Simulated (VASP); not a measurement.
Runs of VASP 6.6.1 on Pb. The structure is that of space group P6_3/mmc (No. 194), or close to it. The cells are those of the table. This isn't the form of Pb at room conditions, which is fcc.

```csv
cell,further INCAR settings,gap on the mesh (eV),pressure (GPa)
"a = 3.619, b = 3.619, c = 5.814 Å, angles 90.0, 90.0, 120.0°, 2 atoms",ALGO = Fast; EDIFF = 1e-06; NBANDS = 21,none,(a)
"a = 3.758, b = 3.758, c = 5.590 Å, angles 90.0, 90.0, 120.0°, 2 atoms",ALGO = Fast; EDIFF = 1e-06; NBANDS = 21,none,-4.3
"a = 3.758, b = 3.758, c = 5.814 Å, angles 90.0, 90.0, 120.0°, 2 atoms",ALGO = Fast; EDIFF = 1e-06; NBANDS = 21,none,(b)
"a = 3.619, b = 3.619, c = 6.037 Å, angles 90.0, 90.0, 120.0°, 2 atoms",ALGO = Fast; EDIFF = 1e-07; NBANDS = 21,none,-4.7
"a = 3.758, b = 3.758, c = 6.037 Å, angles 90.0, 90.0, 120.0°, 2 atoms",ALGO = Fast; EDIFF = 1e-06; NBANDS = 21,none,-6.0
```

Alike in all rows: task single point; level PBEsol; potentials or basis VASP PAW PBE potentials, release 64 (Pb_d); no spin polarisation; k mesh 18 × 18 × 10; cutoff (eV) 520; smearing gaussian 0.15 eV.

Fill in the values left out.

(a) -3.7; (b) -5.2.

Caveats: the cell stands under tension; the PAW data sets were made with another functional, which shifts forces and pressure a little; spin-orbit coupling is left out, which moves the levels of the heavy elements.

A k mesh can miss the band edges, and the runs leave out spin-orbit coupling on Pb.

A gap of «none» marks levels without a gap at the run's occupations.

Cost: 5 timed runs behind this (PBEsol single point; inputs of 2 atoms) needed 3.6 to 5.5 min of wall time each (median 4.6 min), on one MPI rank of Intel Xeon Platinum 8375C (Ice Lake). Launch command: `mpirun -np 1 vasp_std > vasp.out`. The hosts were shared with other jobs.
